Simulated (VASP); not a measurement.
The system is Ba.

```xyz
1
Lattice="-2.5065 2.5065 2.5065 2.5065 -2.5065 2.5065 2.5065 2.5065 -2.5065" Properties=species:S:1:pos:R:3 pbc="T T T"
Ba    0.0000    0.0000    0.0000
```

```yaml
Program: VASP 6.6.1
Task: relaxation of cell and atoms
Functional: PBEsol
Potentials_or_basis: VASP PAW PBE potentials, release 64 (Ba_sv)
Cutoff: 500 eV
k_mesh: 6 × 6 × 6
Occupations: methfessel-paxton, width 0.05 eV
Spin: no spin polarisation
```

At the start: pressure -0.5 GPa; volume 62.99 Å³/atom.

Where does the relaxation end?

Over 3 steps the energy falls by 5.9 meV/atom and the volume is 59.22 Å³/atom (-6.0 %); space group Im-3m (No. 229, to 0.1 Å) before and after.

Step by step:
```tsv
step	energy change (eV)	largest force (eV/Å)	pressure (GPa)	volume (Å³)
1	0.0000	0.0000	-0.47	62.99
2	-0.0040	0.0000	-0.29	61.33
3	-0.0059	0.0000	0.01	59.22
```

Final structure:
```yaml
crystal:
  lattice:
    - [-2.45552, 2.45552, 2.45552]
    - [2.45552, -2.45552, 2.45552]
    - [2.45552, 2.45552, -2.45552]
  atoms:
    - { symbol: Ba, position: [0.00000, 0.00000, 0.00000] }
```

Caveat: the PAW data sets were made with another functional, which shifts forces and pressure a little.

The PBEsol cell relaxation behind this needed 33 s of wall time on one MPI rank of AMD EPYC 7R43 (Zen 3). Launch command: `mpirun -np 1 vasp_std > vasp.out`. The host was shared with other jobs.
